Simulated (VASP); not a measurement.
Set up this calculation in VASP 6.6.1, as the native input.

| Property | Result |
| --- | --- |
| Task | single point |
| Functional | HSE06 |
| Potentials or basis | VASP PAW PBE potentials, release 64 (Rb_sv, Br) |
| Cutoff | 520 eV |
| k mesh | 4 × 4 × 4 |
| Occupations | gaussian, width 0.01 eV |
| Spin | no spin polarisation |
| Dipole correction | no |
| Grid for exact exchange (PRECFOCK) | Normal |
| Further INCAR settings | ALGO = Normal; EDIFF = 1e-06; NBANDS = 15 |
| Share of exact exchange | 0.25 |
| Screening parameter | 0.2079 1/Å |

RbBr:

```
CELL_PARAMETERS angstrom
0.00000 3.55531 3.46083
3.55531 0.00000 3.46083
3.55531 3.55531 0.00000
ATOMIC_POSITIONS crystal
Rb 0.00000 0.00000 0.00000
Br 0.50000 0.50000 0.50000
```

This cell differs from its parent crystal: biaxial xy strain +2.7%.

The input as run:

POSCAR

```
RbBr
1.0
    0.0000000000      3.5553066430      3.4608260907
    3.5553066430      0.0000000000      3.4608260907
    3.5553066430      3.5553066430      0.0000000000
Rb Br
1 1
Direct
    0.0000000000      0.0000000000      0.0000000000
    0.5000000000      0.5000000000      0.5000000000
```

INCAR.step1

```
SYSTEM = RbBr
PREC = Accurate ; ENCUT = 520
EDIFF = 1E-5 ; ISMEAR = 0
SIGMA = 0.01 ; LREAL = .False.
LASPH = .True. ; NELM = 60
ALGO = Normal ; ISIF = 2
LWAVE = .True. ; LCHARG = .False.
GGA = PE ; NBANDS = 15
```

INCAR.step2

```
SYSTEM = RbBr
PREC = Accurate ; ENCUT = 520
EDIFF = 1E-6 ; ISMEAR = 0
SIGMA = 0.01 ; LREAL = .False.
LASPH = .True. ; NELM = 60
ALGO = Normal ; ISIF = 2
LWAVE = .False. ; LCHARG = .False.
GGA = PE ; LHFCALC = .True.
HFSCREEN = 0.2079 ; PRECFOCK = Normal
ISTART = 1 ; NBANDS = 15
```

KPOINTS

```
regular mesh
0
Gamma
  4 4 4
  0 0 0
```

Potentials or basis: VASP PAW PBE potentials, release 64 (Rb_sv, Br).

Command:

```console
$ cat potpaw_PBE.64/Rb_sv/POTCAR potpaw_PBE.64/Br/POTCAR > POTCAR
$ cp INCAR.step1 INCAR
$ mpirun -np 1 vasp_std > vasp.out
$ cp INCAR.step2 INCAR
$ mpirun -np 1 vasp_std > vasp.out
```

Results of the run:

| Property | Result |
| --- | --- |
| Pressure | -0.3 GPa |
| Band gap on the k mesh | 5.29 eV |

Caveat: the cell differs from its parent crystal (biaxial xy strain +2.7%); the PAW data sets were made with another functional, which shifts forces and pressure a little.

Wall time 8.4 min on 1 thread of Intel(R) Xeon(R) 6975P-C (Granite Rapids) (shared host), peak memory 0.35 GiB.
